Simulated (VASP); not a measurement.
# Rh (I4/mmm) in VASP: single point with PBE

Aim: the single point of Rh with PBE.

Program: VASP 6.6.1. These are calculated values, not measurements. Logs are shortened: lines on timing, memory, paths and dates and some standing lists are left out, and cuts for length are marked.

### 1 The cell of the first run

Symmetry: I4/mmm, No. 139, tetragonal system. The conventional cell has a = 2.573 Å, b = 2.573 Å, c = 4.021 Å, α = 90.00°, β = 90.00°, γ = 90.00°. Within 3.4 Å of Rh (site symmetry 4/mmm) lie 12 Rh at 2.57 to 2.71 Å.

### 2 Single point, PBE (strain -0.050 along x and y, +0.050 along z)

Input file INCAR:

```
SYSTEM = Rh
  ALGO = Fast
  EDIFF = 1E-7
  ENCUT = 520
  GGA = PE
  ISIF = 2
  ISMEAR = 0
  LASPH = .TRUE.
  LCHARG = .TRUE.
  LELF = .TRUE.
  LREAL = .FALSE.
  LVHAR = .TRUE.
  LWAVE = .FALSE.
  NBANDS = 14
  NELM = 60
  PREC = Accurate
  SIGMA = 0.15
```

Input file KPOINTS:

```
k-points
0
G
  26 26 26
  0 0 0
```

Input file POSCAR:

```
Rh
1.0
    0.0000000000      1.8192171413      2.0107136825
    1.8192171413      0.0000000000      2.0107136825
    1.8192171413      1.8192171413      0.0000000000
Rh
1
Direct
    0.0000000000      0.0000000000      0.0000000000
```

Potentials or basis: VASP PAW PBE potentials, release 64 (Rh_pv).

On the command line:

```sh
> cat potpaw_PBE.64/Rh_pv/POTCAR > POTCAR
> mpirun -np 1 vasp_std > vasp.out
```

OUTCAR:

```text
SYSTEM = Rh
   EDIFF = 1E-7
   ENCUT = 520
   GGA = PE
   ISIF = 2
   ISMEAR = 0
   LASPH = .TRUE.
   LREAL = .FALSE.
   NELM = 60
   PREC = Accurate

 ion  position               nearest neighbor table
   1  0.000  0.000  0.000-

  LATTYP: Found a body centered tetragonal cell.
 ALAT       =     2.5727615541
 C/A-ratio  =     1.5630781479

  Lattice vectors:

 A1 = (  -1.8192171413,   0.0000000000,   2.0107136825)
 A2 = (   1.8192171413,   0.0000000000,   2.0107136825)
 A3 = (   0.0000000000,   1.8192171413,  -2.0107136825)

Analysis of symmetry for initial positions (statically):
=====================================================================
 Subroutine PRICEL returns:
 Original cell was already a primitive cell.

 Routine SETGRP: Setting up the symmetry group for a
 body centered tetragonal supercell.

 Subroutine GETGRP returns: Found 16 space group operations
 (whereof 16 operations were pure point group operations)
 out of a pool of 16 trial point group operations.

The static configuration has the point symmetry D_4h.

Analysis of symmetry for dynamics (positions and initial velocities):
=====================================================================
 Subroutine PRICEL returns:
 Original cell was already a primitive cell.

 Routine SETGRP: Setting up the symmetry group for a
 body centered tetragonal supercell.

 Subroutine GETGRP returns: Found 16 space group operations
 (whereof 16 operations were pure point group operations)
 out of a pool of 16 trial point group operations.

The dynamic configuration has the point symmetry D_4h.

 Subroutine INISYM returns: Found 16 space group operations
 (whereof 16 operations are pure point group operations),
 and found     1 'primitive' translations

----------------------------------------------------------------------------------------

                                     Primitive cell

  volume of cell :      13.3091

  direct lattice vectors                    reciprocal lattice vectors
     0.000000000  1.819217141  2.010713683    -0.274843496  0.274843496  0.248667925
     1.819217141  0.000000000  2.010713683     0.274843496 -0.274843496  0.248667925
     1.819217141  1.819217141  0.000000000     0.274843496  0.274843496 -0.248667925

  length of vectors
     2.711553156  2.711553156  2.572761554     0.461425652  0.461425652  0.461425652
[... 79 lines left out ...]
   EDIFF  = 0.1E-06   stopping-criterion for ELM
   LREAL  =      F    real-space projection
   EDIFFG = 0.1E-05   stopping-criterion for IOM
   NSW    =      0    number of steps for IOM
   IBRION =     -1    ionic relax: 0-MD 1-quasi-New 2-CG
   NFREE  =      0    steps in history (QN), initial steepest desc. (CG)
   ISIF   =      2    stress and relaxation
   ISYM   =      2    0-nonsym 1-usesym 2-fastsym
   POTIM  = 0.5000    time-step for ionic-motion
   TEBEG  =    0.0;   TEEND  =   0.0 temperature during run
   PSTRESS=    0.0 pullay stress
   NELECT =      15.0000    total number of electrons
   NUPDOWN=      -1.0000    fix difference up-down
   EMIN   =  10.00;   EMAX   =-10.00  energy-range for DOS
   EFERMI =   0.00;   METHOD = LEGACY
   ISMEAR =     0;   SIGMA  =   0.15  broadening in eV -4-tet -1-fermi 0-gaus
   EFERMI_NEDOS =   21; number of points for ismear=-14 and -15
   IALGO  =     68    algorithm
   IMIX   =      4    mixing-type and parameters
     AMIX     =   0.40;   BMIX     =  1.00
     AMIX_MAG =   1.60;   BMIX_MAG =  1.00
  volume/ion in A,a.u.               =      13.31        89.81
  Fermi-wavevector in a.u.,A,eV,Ry     =   1.703683  3.219494 39.491401  2.902536
  Thomas-Fermi vector in A             =   2.783225
   LORBIT       =      0    0 simple, 1 ext, 2 COOP (PROOUT), +10 PAW based schemes
   GGA     = PE    functional components
   LHFCALC =     F    Hartree Fock is set to
   AEXX    =    0.0000 exact exchange contribution
   IVDW    =     0    specifies the selected vdW correction
   LEPSILON=     F    determine dielectric tensor
   LRPA    =     F    only Hartree local field effects (RPA)
 non-spin polarized calculation
 RMM-DIIS sequential band-by-band and
 Gauss-broadening in eV      SIGMA  =   0.15
  energy-cutoff  :      520.00
  volume of cell :       13.31
 maximum number of plane-waves:       372
   NGX = 11   NGY = 11   NGZ =  9

 number of electron      15.0000003 magnetization

 Free energy of the ion-electron system (eV)
  ---------------------------------------------------
  ext. energy  EPLUGINS =         0.00000000
  ---------------------------------------------------
  free energy    TOTEN  =        -7.15278190 eV

  energy without entropy =       -7.13827677  energy(sigma->0) =       -7.14552933

 E-fermi :  12.4991     XC(G=0): -14.2384

 val. band max:       12.4971880269   @ k =  -0.1538   0.3846   0.2308
 cond. band min:      12.5018809453   @ k =   0.3462   0.2692   0.0000
 fundamental gap:      0.0046929184
 Fermi energy:        12.4990720662

 k-point     1 :       0.0000    0.0000    0.0000
  band No.  band energies     occupation
      1     -33.9455      2.00000
      2     -33.8844      2.00000
      3     -33.8844      2.00000
      4       4.3156      2.00000
      5       8.5278      2.00000
      6       9.7366      2.00000
      7       9.7366      2.00000
      8      10.6953      2.00000
      9      12.1446      1.99917
     10      28.6558      0.00000
     11      32.1606      0.00000
     12      32.9859      0.00000
     13      35.2151      0.00000
     14      35.2151      0.00000
[... 377 lines left out ...]
      1     -34.6001      2.00000
      2     -34.0712      2.00000
      3     -33.9380      2.00000
      4       6.3150      2.00000
      5       8.7497      2.00000
      6      10.0307      2.00000
      7      11.0655      2.00000
      8      12.5936      0.37272
      9      12.7095      0.04728
     10      24.1882      0.00000
     11      28.6699      0.00000
     12      32.9874      0.00000
     13      35.3688      0.00000
     14      35.7954      0.00000

 [... further k-points ...]
[... 5 lines left out ...]
  --------------------------------------------------------------------------------------
  -------------------------------------------------------------------------------------
  Total        2.2646893      2.2646893     -0.0650040      0.0000000      0.0000000      0.0000000
  in kB      272.6276496    272.6276496     -7.8253035      0.0000000      0.0000000      0.0000000
  external PRESSURE =     179.1433319 kB  Pullay stress =       0.0000000 kB

 VOLUME and BASIS-vectors are now :
 -----------------------------------------------------------------------------
  energy-cutoff  :      520.00
  volume of cell :       13.31
      direct lattice vectors                 reciprocal lattice vectors
     0.000000000  1.819217141  2.010713683    -0.274843496  0.274843496  0.248667925
     1.819217141  0.000000000  2.010713683     0.274843496 -0.274843496  0.248667925
     1.819217141  1.819217141  0.000000000     0.274843496  0.274843496 -0.248667925

 POSITION                                       TOTAL-FORCE (eV/Angst)
 -----------------------------------------------------------------------------------
      0.00000      0.00000      0.00000         0.000000     -0.000000      0.000000
 -----------------------------------------------------------------------------------
    total drift:                               -0.000000      0.000000      0.000000

  FREE ENERGIE OF THE ION-ELECTRON SYSTEM (eV)
  ---------------------------------------------------
  free  energy   TOTEN  =        -7.1527819006 eV

  energy  without entropy=       -7.1382767665  energy(sigma->0) =       -7.14552933
```

OSZICAR:

```text
N       E                     dE             d eps       ncg     rms          rms(c)
DAV:   1     0.120725413844E+03    0.12073E+03   -0.87485E+03 37360   0.115E+03
DAV:   2    -0.604972728235E+01   -0.12678E+03   -0.12114E+03 41542   0.343E+02
DAV:   3    -0.762409849794E+01   -0.15744E+01   -0.15717E+01 44038   0.420E+01
DAV:   4    -0.762981143189E+01   -0.57129E-02   -0.57127E-02 42472   0.258E+00
DAV:   5    -0.762986063758E+01   -0.49206E-04   -0.49204E-04 43252   0.211E-01    0.112E+01
RMM:   6    -0.717469941511E+01    0.45516E+00   -0.70488E-01 39700   0.830E+00    0.420E+00
RMM:   7    -0.715621021925E+01    0.18489E-01   -0.33994E-02 40534   0.199E+00    0.183E+00
RMM:   8    -0.715304165289E+01    0.31686E-02   -0.60898E-03 44155   0.878E-01    0.245E-01
RMM:   9    -0.715277384640E+01    0.26781E-03   -0.62319E-04 45881   0.287E-01    0.157E-02
RMM:  10    -0.715278436806E+01   -0.10522E-04   -0.73149E-05 46314   0.111E-01    0.164E-02
RMM:  11    -0.715278145108E+01    0.29170E-05   -0.70413E-06 46938   0.339E-02    0.146E-03
RMM:  12    -0.715278195470E+01   -0.50362E-06   -0.14848E-06 45003   0.163E-02    0.123E-03
RMM:  13    -0.715278190064E+01    0.54063E-07   -0.28283E-07 36265   0.678E-03
   1 F= -.71527819E+01 E0= -.71455293E+01  d E =-.145051E-01
```

stdout:

```text
POSCAR found type information on POSCAR Rh
 POSCAR found :  1 types and       1 ions
 scaLAPACK will be used
 LDA part: xc-table for (Slater+PW92), standard interpolation
 POSCAR, INCAR and KPOINTS ok, starting setup
 FFT: planning ... GRIDC
 FFT: planning ... GRID_SOFT
 FFT: planning ... GRID
 WAVECAR not read
 entering main loop
WARNING in EDDRMM: call to ZHEGV failed, returncode =   8  4     13
WARNING in EDDRMM: call to ZHEGV failed, returncode =   6  3     13
WARNING in EDDRMM: call to ZHEGV failed, returncode =   8  4     12
WARNING in EDDRMM: call to ZHEGV failed, returncode =   8  4     12
WARNING in EDDRMM: call to ZHEGV failed, returncode =   6  3     14
WARNING in EDDRMM: call to ZHEGV failed, returncode =   8  4     13
WARNING in EDDRMM: call to ZHEGV failed, returncode =   8  4     13
WARNING in EDDRMM: call to ZHEGV failed, returncode =   6  3     13
WARNING in EDDRMM: call to ZHEGV failed, returncode =   8  4     14
WARNING in EDDRMM: call to ZHEGV failed, returncode =   8  4     14
WARNING in EDDRMM: call to ZHEGV failed, returncode =   8  4     12
WARNING in EDDRMM: call to ZHEGV failed, returncode =   8  4     13
```

It took 6.1 min on 1 thread of Intel Xeon 8259CL, shared host; peak memory 0.32 GiB.

Results:

| Item | Value |
| --- | --- |
| Free energy | -7.1528 eV |
| Pressure | 17.9 GPa |
| Band gap on the k mesh | zero (an odd number of electrons rules out a gap without spin polarisation) |

Stress tensor (GPa, compression positive):
```
27.26  0.00  0.00
 0.00 27.26  0.00
 0.00  0.00 -0.78
```

Caveat: the cell differs from its parent crystal (strain -0.050 along x and y, +0.050 along z); the stress differs along the axes, from -1 to 27 GPa.
